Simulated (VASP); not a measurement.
Runs of VASP 6.6.1 on Hf. The structure is that of space group Im-3m (No. 229), or close to it. The cells are those of the table. This isn't the form of Hf at room conditions, which is hcp.

```csv
cell,k mesh,gap on the mesh (eV),pressure (GPa)
"a = 2.890 Å, angles 109.5°, 1 atom",18 × 18 × 18,none,12.2
"a = 2.725 Å, angles 109.5°, 1 atom",8 × 8 × 8,none,49.8
"a = 2.720 Å, angles 109.5°, 1 atom",18 × 18 × 18,none,50.4
"a = 2.588 Å, angles 109.5°, 1 atom",18 × 18 × 18,none,(a)
```

Alike in all rows: task single point; level LDA; potentials or basis VASP PAW LDA potentials, release 64 (Hf_pv); no spin polarisation; cutoff (eV) 500; smearing gaussian 0.1 eV.

Task: Fill in the values left out.

Result: (a) 99.6.

Caveats: the cell stands under pressure; spin-orbit coupling is left out, which moves the levels of the heavy elements.

A k mesh can miss the band edges, and the runs leave out spin-orbit coupling on Hf.

A gap of «none» marks levels without a gap at the run's occupations.

Cost: 4 timed runs behind this (LDA single point) took 3.5 to 21 s of wall time each, on one MPI rank of various AMD EPYC and Intel Xeon processors. Launch command: `mpirun -np 1 vasp_std > vasp.out`. The hosts were shared with other jobs.
